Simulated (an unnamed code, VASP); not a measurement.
## One calculation of TiC, two programs

```xyz
2
Lattice="0.0069 2.1283 2.1184 2.0963 0.0131 2.1122 2.0724 2.0981 0.0370" Properties=species:S:1:pos:R:3 pbc="T T T"
Ti    0.1293    0.0622    0.0170
C     1.9585    2.0575    2.1169
```

Change from the starting cell: all atoms moved at random, cell strained at random.

Alike in both runs: task single point; functional PBE; k mesh 16 × 16 × 16; occupations gaussian, width 0.1 eV; no spin polarisation.

|  | VASP | unnamed code |
| --- | --- | --- |
| version | VASP 6.6.1 | unnamed code |
| potentials or method | VASP PAW PBE potentials, release 64 (Ti_sv, C) | scalar-relativistic, plane waves, PAW |
| plane-wave cutoff (eV) | 520 | 420 |
| valence electrons in the cell | 16 | 16 |

|  | VASP | unnamed code | unnamed code less VASP |
| --- | --- | --- | --- |
| gap on the k mesh at the Fermi level (eV) | none | none | - |
| pressure (GPa) | 44.6 | 44.5 | -0.10 |
| traceless stress, the component that is largest in VASP (GPa) | 25.06 | 24.86 | -0.200 |
| rms of the force components (eV/Å) | 2.482 | 2.470 | -0.0124 |

Atom by atom the forces differ by 0.013 eV/Å (rms over components). A gap of «none» marks a metal or a gap that the smearing closes. Both programs put the cell under a high pressure, so it lies far from rest at this level. With one functional, cell and mesh, what is left measures potentials, basis and numerics.
